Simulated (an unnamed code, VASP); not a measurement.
# One calculation of TlBr, two programs

INCAR

```
  PREC = Accurate
  ENCUT = 500
  EDIFF = 1E-6
  ISMEAR = -1
  SIGMA = 0.05
  LREAL = False
  LASPH = True
  NELM = 120
  ALGO = Normal
  ISIF = 2
  LWAVE = False
  LCHARG = True
  LELF = True
  LVHAR = True
  NBANDS = 17
  GGA_COMPAT = False
```

The input KPOINTS:

```
regular mesh
0
Gamma
  7 7 7
```

File POSCAR:

```
TlBr
1.0
    3.9532877857      0.0000000000      0.0000000000
    0.0000000000      3.9532877857      0.0000000000
    0.0000000000      0.0000000000      3.9532877857
Tl Br
1 1
Direct
    0.0000000000      0.0000000000      0.0000000000
    0.5000000000      0.5000000000      0.5000000000
```

The input input.yaml:

```yaml
crystal:
  lattice:
    - [3.9532877857, 0.0, 0.0]
    - [0.0, 3.9532877857, 0.0]
    - [0.0, 0.0, 3.9532877857]
  atoms:
    - { symbol: Tl, position: [0.0, 0.0, 0.0] }
    - { symbol: Br, position: [0.5, 0.5, 0.5] }
hamiltonian:
  xc: lda
  pseudopotentials: { kind: paw }
kpoints:
  mp_grid: { grid: [7, 7, 7] }
scf:
  occupations: { method: fermi_dirac, width: 0.05 }
output:
  forces: true
  stress: true
  eigenvalues: true
```

Alike in both runs: task single point; functional LDA; k mesh 7 × 7 × 7; occupations fermi-dirac, width 0.05 eV; no spin polarisation.

```csv
,VASP,unnamed code
version,VASP 6.6.1,unnamed code
potentials or method,"VASP PAW LDA potentials, release 64 (Tl_d, Br)",unnamed-code PAW
plane-wave cutoff (eV),500,420
valence electrons in the cell,20,20
```

The unnamed code gave:

| Item | Value |
| --- | --- |
| gap on the k mesh at the Fermi level (eV) | 2.11 |
| least direct gap on the mesh (eV) | 2.11 |
| pressure (GPa) | -2.4 |

Question: Estimate VASP's values.

Answer: gap on the k mesh at the Fermi level (eV): 2.09; least direct gap on the mesh (eV): 2.09; pressure (GPa): -2.3.

LDA's correlation is that of Perdew and Zunger in VASP and of Perdew and Wang (1992) in the unnamed code.

Spin-orbit coupling is off throughout. Noted on the unnamed code's run: odd divisions of the mesh miss points on the zone boundary, where band edges often lie, so the gap on the mesh can be too wide.

Time and hardware:

- unnamed code: 0.84 s of wall time on 1 thread of an Intel Xeon at 2.3 GHz, started by `dft run input.yaml --threads 1 --pin off --max-ram 3584MiB --backend cpu --events-out ev --progress --plain --runs-dir out`.

Each run was timed once on a host shared with other jobs, which can slow it. A time includes anything else that the run computed. The unnamed code was a development build. These times show the scale of the cost.
